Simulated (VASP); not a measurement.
# HfTe6Mo (R-3) in VASP: further runs

HfTe6Mo is run at these levels: PBE; tasks: single point.

All numbers are computed with VASP 6.6.1; they aren't measurements. Logs are shortened: lines on timing, memory, paths and dates and some standing lists are left out, and cuts for length are marked.

## Step 1: The cell of the first run

It takes space group R-3 (No. 148, trigonal). The conventional cell has a = 7.070 Å, b = 7.070 Å, c = 17.108 Å, α = 90.00°, β = 90.00°, γ = 120.00°. Hf (site symmetry -3) has 6 Te at 2.86 Å within 3.8 Å. Within 4.1 Å of Te (site symmetry 1) lie 1 Mo at 2.71 Å and 1 Hf at 2.86 Å and 10 Te at 3.28 to 4.06 Å. Within 3.6 Å of Mo (site symmetry -3) lie 6 Te at 2.71 Å.

The cell was generated, and may not be a known phase.

## Step 2: Single point, PBE

File INCAR:

```
PREC = Accurate ; ENCUT = 500
EDIFF = 1E-6 ; ISMEAR = 0
SIGMA = 0.2 ; LREAL = F
LASPH = T ; NELM = 120
ALGO = Normal ; ISIF = 2
LWAVE = F ; LCHARG = F
GGA = PE ; NBANDS = 40
GGA_COMPAT = F
```

File KPOINTS:

```
regular mesh
0
Gamma
  3 3 3
```

File POSCAR:

```
HfTe6Mo
1.0
    3.5348810198      2.0408645083      5.7025840231
   -3.5348810198      2.0408645083      5.7025840231
    0.0000000000     -4.0817290167      5.7025840231
Hf Te Mo
1 6 1
Direct
    0.0000000000      0.0000000000      0.0000000000
    0.4324558217      0.7126530914      0.0844697938
    0.0844697938      0.4324558217      0.7126530914
    0.7126530914      0.0844697938      0.4324558217
    0.5675441783      0.2873469086      0.9155302062
    0.9155302062      0.5675441783      0.2873469086
    0.2873469086      0.9155302062      0.5675441783
    0.5000000000      0.5000000000      0.5000000000
```

Potentials or basis: VASP PAW PBE potentials, release 64 (Hf_pv, Te, Mo_sv).

Run with:

```
> cat potpaw_PBE.64/Hf_pv/POTCAR potpaw_PBE.64/Te/POTCAR potpaw_PBE.64/Mo_sv/POTCAR > POTCAR
> mpirun -np 1 vasp_std > vasp.out
```

OUTCAR:

```text
PREC = Accurate
   ENCUT = 500
   EDIFF = 1E-6
   ISMEAR = 0
   LREAL = F
   LASPH = T
   NELM = 120
   ISIF = 2
   GGA = PE

 ion  position               nearest neighbor table
   1  0.000  0.000  0.000-   3 2.86   6 2.86   5 2.86   2 2.86   4 2.86   7 2.86
   2  0.432  0.713  0.084-   8 2.71   1 2.86   5 3.28   6 3.65   7 3.65
   3  0.084  0.432  0.713-   8 2.71   1 2.86   6 3.28   5 3.65   7 3.65
   4  0.713  0.084  0.432-   8 2.71   1 2.86   7 3.28   6 3.65   5 3.65
   5  0.568  0.287  0.916-   8 2.71   1 2.86   2 3.28   3 3.65   4 3.65
   6  0.916  0.568  0.287-   8 2.71   1 2.86   3 3.28   2 3.65   4 3.65
   7  0.287  0.916  0.568-   8 2.71   1 2.86   4 3.28   3 3.65   2 3.65
   8  0.500  0.500  0.500-   3 2.71   6 2.71   4 2.71   7 2.71   2 2.71   5 2.71

  LATTYP: Found a trigonal (rhomboedric) cell.
 ALAT       =     7.0128436676
 COS(alpha) =     0.4918507587

  Lattice vectors:

 A1 = (   3.5348810198,   2.0408645083,   5.7025840231)
 A2 = (  -3.5348810198,   2.0408645083,   5.7025840231)
 A3 = (   0.0000000000,  -4.0817290167,   5.7025840231)

Analysis of symmetry for initial positions (statically):
=====================================================================
 Subroutine PRICEL returns:
 Original cell was already a primitive cell.

 Routine SETGRP: Setting up the symmetry group for a
 trigonal (rhombohedral) supercell.

 Subroutine GETGRP returns: Found  6 space group operations
 (whereof  6 operations were pure point group operations)
 out of a pool of 12 trial point group operations.

The static configuration has the point symmetry S_6 .

Analysis of symmetry for dynamics (positions and initial velocities):
=====================================================================
 Subroutine PRICEL returns:
 Original cell was already a primitive cell.

 Routine SETGRP: Setting up the symmetry group for a
 trigonal (rhombohedral) supercell.

 Subroutine GETGRP returns: Found  6 space group operations
 (whereof  6 operations were pure point group operations)
 out of a pool of 12 trial point group operations.

The dynamic configuration has the point symmetry S_6 .

 Subroutine INISYM returns: Found  6 space group operations
 (whereof  6 operations are pure point group operations),
 and found     1 'primitive' translations

----------------------------------------------------------------------------------------

                                     Primitive cell

  volume of cell :     246.8379

  direct lattice vectors                    reciprocal lattice vectors
     3.534881020  2.040864508  5.702584023     0.141447477  0.081664739  0.058453033
    -3.534881020  2.040864508  5.702584023    -0.141447477  0.081664739  0.058453033
     0.000000000 -4.081729017  5.702584023     0.000000000 -0.163329477  0.058453033

  length of vectors
     7.012843668  7.012843668  7.012843668     0.173474134  0.173474134  0.173474134

  position of ions in fractional coordinates (direct lattice)
     0.000000000  0.000000000  0.000000000
     0.432455822  0.712653091  0.084469794
     0.084469794  0.432455822  0.712653091
     0.712653091  0.084469794  0.432455822
     0.567544178  0.287346909  0.915530206
     0.915530206  0.567544178  0.287346909
     0.287346909  0.915530206  0.567544178
     0.500000000  0.500000000  0.500000000

  ion indices of the primitive-cell ions
   primitive index   ion index
                 1           1
                 2           2
                 3           3
                 4           4
                 5           5
                 6           6
                 7           7
                 8           8

----------------------------------------------------------------------------------------

 KPOINTS: regular mesh

Automatic generation of k-mesh.
 Grid dimensions read from file:
 generate k-points for:    3    3    3

 Generating k-lattice:

  Cartesian coordinates                     Fractional coordinates (reciprocal lattice)
     0.047149159  0.027221580  0.019484344     0.333333333 -0.000000000  0.000000000
    -0.047149159  0.027221580  0.019484344    -0.000000000  0.333333333  0.000000000
     0.000000000 -0.054443159  0.019484344     0.000000000  0.000000000  0.333333333

  Length of vectors
     0.057824711  0.057824711  0.057824711

  Shift w.r.t. Gamma in fractional coordinates (k-lattice)
     0.000000000  0.000000000  0.000000000

 Subroutine IBZKPT returns following result:
 ===========================================

 Found      6 irreducible k-points:

 Following reciprocal coordinates:
            Coordinates               Weight
  0.000000  0.000000  0.000000      1.000000
  0.333333  0.000000  0.000000      6.000000
  0.333333  0.333333  0.000000      6.000000
 -0.333333  0.333333  0.000000      6.000000
  0.333333  0.333333  0.333333      2.000000
 -0.333333  0.333333  0.333333      6.000000
   k-points           NKPTS =      6   k-points in BZ     NKDIM =      6   number of bands    NBANDS=     40
   number of dos      NEDOS =    301   number of ions     NIONS =      8
   total plane-waves  NPLWV = 157464
   dimension x,y,z NGX =    54 NGY =   54 NGZ =   54
   dimension x,y,z NGXF=   108 NGYF=  108 NGZF=  108
   ions per type =               1   6   1
   NGX,Y,Z   is equivalent  to a cutoff of  12.80, 12.80, 12.80 a.u.
   NGXF,Y,Z  is equivalent  to a cutoff of  25.60, 25.60, 25.60 a.u.
 SYSTEM =  unknown system
   PREC   = accura    normal or accurate (medium, high low for compatibility)
   ISTART =      0    job   : 0-new  1-cont  2-samecut
   ICHARG =      2    charge: 1-file 2-atom 10-const
   ISPIN  =      1    spin polarized calculation?
   LNONCOLLINEAR =      F non collinear calculations
   LSORBIT =      F    spin-orbit coupling
   LASPH  =      T    aspherical Exc in radial PAW
   ENCUT  =  500.0 eV  36.75 Ry    6.06 a.u.  12.79 12.79 12.79*2*pi/ulx,y,z
   NELM   =    120;   NELMIN=  2; NELMDL= -5     # of ELM steps
   EDIFF  = 0.1E-05   stopping-criterion for ELM
   LREAL  =      F    real-space projection
   EDIFFG = 0.1E-04   stopping-criterion for IOM
   NSW    =      0    number of steps for IOM
   IBRION =     -1    ionic relax: 0-MD 1-quasi-New 2-CG
   NFREE  =      0    steps in history (QN), initial steepest desc. (CG)
   ISIF   =      2    stress and relaxation
   ISYM   =      2    0-nonsym 1-usesym 2-fastsym
   POTIM  = 0.5000    time-step for ionic-motion
   TEBEG  =    0.0;   TEEND  =   0.0 temperature during run
   PSTRESS=    0.0 pullay stress
   NELECT =      60.0000    total number of electrons
   NUPDOWN=      -1.0000    fix difference up-down
   EMIN   =  10.00;   EMAX   =-10.00  energy-range for DOS
   EFERMI =   0.00;   METHOD = LEGACY
   ISMEAR =     0;   SIGMA  =   0.20  broadening in eV -4-tet -1-fermi 0-gaus
   EFERMI_NEDOS =   21; number of points for ismear=-14 and -15
   IALGO  =     38    algorithm
   IMIX   =      4    mixing-type and parameters
     AMIX     =   0.40;   BMIX     =  1.00
     AMIX_MAG =   1.60;   BMIX_MAG =  1.00
  volume/ion in A,a.u.               =      30.85       208.22
  Fermi-wavevector in a.u.,A,eV,Ry     =   1.021695  1.930724 14.202587  1.043861
  Thomas-Fermi vector in A             =   2.155334
   LORBIT       =      0    0 simple, 1 ext, 2 COOP (PROOUT), +10 PAW based schemes
   GGA     = PE    functional components
   LHFCALC =     F    Hartree Fock is set to
   AEXX    =    0.0000 exact exchange contribution
   IVDW    =     0    specifies the selected vdW correction
   LEPSILON=     F    determine dielectric tensor
   LRPA    =     F    only Hartree local field effects (RPA)
 non-spin polarized calculation
 Gauss-broadening in eV      SIGMA  =   0.20
  energy-cutoff  :      500.00
  volume of cell :      246.84
 maximum number of plane-waves:      6289
 NGX is ok and might be reduce to    54
   NGX = 25   NGY = 25   NGZ = 25

 number of electron      60.0000001 magnetization

 Free energy of the ion-electron system (eV)
  ---------------------------------------------------
  ext. energy  EPLUGINS =         0.00000000
  ---------------------------------------------------
  free energy    TOTEN  =       -40.46838740 eV

  energy without entropy =      -40.32633926  energy(sigma->0) =      -40.39736333

 E-fermi :   5.6395     XC(G=0):  -9.4720

 val. band max:        5.5683918345   @ k =   0.0000   0.0000   0.0000
 cond. band min:       5.6451028233   @ k =   0.3333   0.0000   0.0000
 fundamental gap:      0.0767109888
 Fermi energy:         5.6394904328

 k-point     1 :       0.0000    0.0000    0.0000
  band No.  band energies     occupation
      1     -55.3329      2.00000
      2     -29.4649      2.00000
      3     -29.4649      2.00000
      4     -29.4130      2.00000
      5     -25.6237      2.00000
      6     -25.6160      2.00000
[... 32 lines left out ...]
     39       9.2779      0.00000
     40       9.6822      0.00000

 k-point     2 :       0.3333    0.0000    0.0000
  band No.  band energies     occupation
      1     -55.3329      2.00000
      2     -29.4649      2.00000
      3     -29.4649      2.00000
      4     -29.4130      2.00000
      5     -25.6237      2.00000
      6     -25.6160      2.00000
[... 32 lines left out ...]
     39       8.9432      0.00000
     40       9.9407      0.00000

 k-point     3 :       0.3333    0.3333    0.0000
  band No.  band energies     occupation
      1     -55.3329      2.00000
      2     -29.4649      2.00000
      3     -29.4649      2.00000
      4     -29.4130      2.00000
      5     -25.6237      2.00000
      6     -25.6160      2.00000
[... 32 lines left out ...]
     39       8.9317      0.00000
     40       9.7612      0.00000

 k-point     4 :      -0.3333    0.3333    0.0000
  band No.  band energies     occupation
      1     -55.3329      2.00000
      2     -29.4649      2.00000
      3     -29.4649      2.00000
      4     -29.4130      2.00000
      5     -25.6237      2.00000
      6     -25.6160      2.00000
[... 32 lines left out ...]
     39       8.8969      0.00000
     40       9.9819      0.00000

 k-point     5 :       0.3333    0.3333    0.3333
  band No.  band energies     occupation
      1     -55.3329      2.00000
      2     -29.4649      2.00000
      3     -29.4649      2.00000
      4     -29.4131      2.00000
      5     -25.6237      2.00000
      6     -25.6160      2.00000
[... 32 lines left out ...]
     39       8.8841      0.00000
     40      10.0548      0.00000

 k-point     6 :      -0.3333    0.3333    0.3333
  band No.  band energies     occupation
      1     -55.3329      2.00000
      2     -29.4649      2.00000
      3     -29.4649      2.00000
      4     -29.4131      2.00000
      5     -25.6237      2.00000
      6     -25.6160      2.00000
[... 32 lines left out ...]
     39       9.0143      0.00000
     40       9.7147      0.00000

------------------------ aborting loop because EDIFF is reached ----------------------------------------

  FORCE on cell =-STRESS in cart. coord.  units (eV):
  Direction    XX          YY          ZZ          XY          YZ          ZX
  --------------------------------------------------------------------------------------
  -------------------------------------------------------------------------------------
  Total       -0.3860507     -0.3860507     -0.0686773      0.0000001      0.0000000      0.0000000
  in kB       -2.5057803     -2.5057803     -0.4457714      0.0000006      0.0000000      0.0000000
  external PRESSURE =      -1.8191107 kB  Pullay stress =       0.0000000 kB

 VOLUME and BASIS-vectors are now :
 -----------------------------------------------------------------------------
  energy-cutoff  :      500.00
  volume of cell :      246.84
      direct lattice vectors                 reciprocal lattice vectors
     3.534881020  2.040864508  5.702584023     0.141447477  0.081664739  0.058453033
    -3.534881020  2.040864508  5.702584023    -0.141447477  0.081664739  0.058453033
     0.000000000 -4.081729017  5.702584023     0.000000000 -0.163329477  0.058453033

 POSITION                                       TOTAL-FORCE (eV/Angst)
 -----------------------------------------------------------------------------------
      0.00000      0.00000      0.00000        -0.000000      0.000000      0.000000
     -0.99046      1.99223      7.01178         0.023617     -0.009080      0.029441
     -1.23009     -1.85388      7.01178        -0.003945      0.024993      0.029441
      2.22055     -0.13835      7.01178        -0.019672     -0.015913      0.029441
      0.99046     -1.99223     10.09598        -0.023617      0.009080     -0.029441
      1.23009      1.85388     10.09598         0.003945     -0.024993     -0.029441
     -2.22055      0.13835     10.09598         0.019672      0.015913     -0.029441
      0.00000     -0.00000      8.55388        -0.000000     -0.000000     -0.000000
 -----------------------------------------------------------------------------------
    total drift:                                0.000000     -0.000000      0.000000

  FREE ENERGIE OF THE ION-ELECTRON SYSTEM (eV)
  ---------------------------------------------------
  free  energy   TOTEN  =       -40.4683873971 eV

  energy  without entropy=      -40.3263392580  energy(sigma->0) =      -40.39736333
```

Run time: 3 min. Hardware: 1 thread of Intel Xeon 8259CL, shared host; peak memory 0.42 GiB.

What came out:

```yaml
Free_energy: -40.4684 eV
Pressure: -0.2 GPa
Largest_force: 0.039 eV/Å
Band_gap_on_the_k_mesh: zero (bands 30 and 31 overlap by 0.71 eV)
```

Forces on the atoms (eV/Å):
```
Hf   0.000  0.000  0.000
Te   0.024 -0.009  0.029
Te  -0.004  0.025  0.029
Te  -0.020 -0.016  0.029
Te  -0.024  0.009 -0.029
Te   0.004 -0.025 -0.029
Te   0.020  0.016 -0.029
Mo   0.000  0.000  0.000
```

Stress tensor (GPa, compression positive):
```
-0.25  0.00  0.00
 0.00 -0.25  0.00
 0.00  0.00 -0.04
```

Levels at points of the mesh, in eV from the Fermi level:
```tsv
k point	band 26	band 27	band 28	band 29	band 30	band 31	band 32	band 33
(0.00, 0.00, 0.00)	-1.04	-0.08	-0.07	-0.07	0.45	0.45	0.68	0.68
```

Caveat: the k points lie up to 0.36 Å⁻¹ apart, too coarse for converged energies and pressures of a metal; spin-orbit coupling is left out, which moves the levels of the heavy elements.

## Step 3: Single point, PBE

This run uses another cell than the first one, of 30.99 Å³/atom.

File INCAR:

```
SYSTEM = HfTe6Mo
ALGO = Normal
EDIFF = 1E-6
ENCUT = 500
GGA = PE
GGA_COMPAT = .FALSE.
ISIF = 2
ISMEAR = 0
LASPH = .TRUE.
LCHARG = .FALSE.
LREAL = .FALSE.
LWAVE = .FALSE.
NBANDS = 40
NELM = 120
PREC = Accurate
SIGMA = 0.2
```

File KPOINTS:

```
k-points
0
G
  3 3 3
  0 0 0
```

File POSCAR:

```
HfTe6Mo
1.0
    3.5206836930      2.0326676763      5.7731208849
   -3.5206836930      2.0326676763      5.7731208849
    0.0000000000     -4.0653353572      5.7731208832
Hf Te Mo
1 6 1
Direct
    0.5000000000      0.5000000000      0.5000000000
    0.0669056039      0.4146572221      0.7887943042
    0.4146572221      0.7887943042      0.0669056039
    0.7887943042      0.0669056039      0.4146572221
    0.9330943961      0.5853427779      0.2112056958
    0.5853427779      0.2112056958      0.9330943961
    0.2112056958      0.9330943961      0.5853427779
    0.0000000000      0.0000000000      0.0000000000
```

Potentials or basis: VASP PAW PBE potentials, release 64 (Hf_pv, Te, Mo_sv).

Run with:

```
> cat potpaw_PBE.64/Hf_pv/POTCAR potpaw_PBE.64/Te/POTCAR potpaw_PBE.64/Mo_sv/POTCAR > POTCAR
> mpirun -np 1 vasp_std > vasp.out
```

It took 2.9 min on 1 thread of Intel Xeon 8259CL, shared host; peak memory 0.42 GiB.

It converged, with:

- Free energy: -40.4623 eV
- Pressure: -0.3 GPa
- Largest force: 0.076 eV/Å
- Band gap on the k mesh: zero (bands 30 and 31 overlap by 0.66 eV)

Forces on the atoms (eV/Å):
```
Hf   0.000  0.000  0.000
Te  -0.038  0.061  0.025
Te   0.072  0.002  0.025
Te  -0.034 -0.063  0.025
Te   0.038 -0.061 -0.025
Te  -0.072 -0.002 -0.025
Te   0.034  0.063 -0.025
Mo   0.000  0.000  0.000
```

Stress tensor (GPa, compression positive):
```
-0.12  0.00  0.00
 0.00 -0.12  0.00
 0.00  0.00 -0.73
```

Levels at points of the mesh, in eV from the Fermi level:
| k point | band 25 | band 26 | band 27 | band 28 | band 29 | band 30 | band 31 | band 32 | band 33 | band 34 |
| --- | --- | --- | --- | --- | --- | --- | --- | --- | --- | --- |
| (0.00, 0.00, 0.00) | -1.00 | -1.00 | -0.08 | -0.07 | -0.07 | 0.41 | 0.41 | 0.69 | 0.69 | 1.47 |

Caveat: the k points lie up to 0.36 Å⁻¹ apart, too coarse for converged energies and pressures of a metal; spin-orbit coupling is left out, which moves the levels of the heavy elements.

The gap in the log of VASP goes by the Fermi energy; the results here count the filled bands.